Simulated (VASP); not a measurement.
Crystal: Mg2Ti3O3.

```
Mg Ti O
1.0
     4.06362    0.00000    0.00000
    -2.03181    3.51920    0.00000
     0.00000    0.00000    7.83354
Mg Ti O
2 3 3
Cartesian
  0.0000 2.3461 0.0000
  2.0318 1.1731 0.0000
  0.0000 0.0000 4.9518
  0.0000 0.0000 2.8817
  0.0000 0.0000 0.0000
  2.0318 0.0000 3.9168
  -1.0159 1.7596 3.9168
  1.0159 1.7596 3.9168
```

The cell was generated, and may not be a known phase.

| Quantity | Value |
| --- | --- |
| Program | VASP 6.6.1 |
| Task | relaxation of cell and atoms |
| Functional | PBE |
| Potentials or basis | VASP PAW PBE potentials, release 64 (Mg, Ti_sv, O) |
| Cutoff | 600 eV |
| k mesh | 5 × 5 × 2 |
| Occupations | gaussian, width 0.2 eV |
| Spin | collinear spin |
| Starting moments | [0.0, 0.0, 1.0, 1.0, 1.0, 0.0, 0.0, 0.0] μB |

At the start: pressure 25.0 GPa; volume 14.00 Å³/atom.

Task: How do energy, volume and symmetry change on relaxing?

Result: Over 11 steps the energy falls by 375.7 meV/atom and the volume is 15.68 Å³/atom (+12.0 %); space group P6/mmm (No. 191, to 0.1 Å) before and after; moment 0.49 μB per cell.

The path:
| step | energy change (eV) | largest force (eV/Å) | pressure (GPa) | volume (Å³) |
| --- | --- | --- | --- | --- |
| 1 | 0.0000 | 2.5017 | 24.98 | 112.02 |
| 2 | -2.2684 | 0.8261 | -8.40 | 150.18 |
| 3 | -2.6428 | 0.3447 | -2.26 | 136.97 |
| 4 | -2.6433 | 0.3751 | -2.61 | 137.54 |
| 5 | -2.8321 | 0.7232 | -1.48 | 133.78 |
| 6 | -2.8437 | 1.0677 | -1.05 | 132.73 |
| 7 | -2.9434 | 0.7039 | -0.50 | 129.26 |
| 8 | -2.9998 | 0.1773 | 0.95 | 123.75 |
| 9 | -3.0005 | 0.2487 | 0.79 | 124.30 |
| 10 | -3.0037 | 0.1400 | -0.50 | 126.13 |
| 11 | -3.0057 | 0.0052 | -0.02 | 125.43 |

Final structure:
```
Mg Ti O
1.0
     4.53213    0.00000    0.00000
    -2.26606    3.92494    0.00000
     0.00000    0.00000    7.05102
Mg Ti O
2 3 3
Direct
  0.33333 0.66667 0.00000
  0.66667 0.33333 0.00000
  0.00000 0.00000 0.65710
  0.00000 0.00000 0.34290
  0.00000 0.00000 0.00000
  0.50000 0.00000 0.50000
  0.00000 0.50000 0.50000
  0.50000 0.50000 0.50000
```

Caveat: the k points lie up to 0.45 Å⁻¹ apart in the final cell; a moment this small can come from the mesh or the smearing.

The PBE cell relaxation behind this (8 atoms in its input) took 20 min of wall time on one MPI rank of AMD EPYC 9R45 (Zen 5). Launch command: `mpirun -np 1 vasp_std > vasp.out`. The host was shared with other jobs.
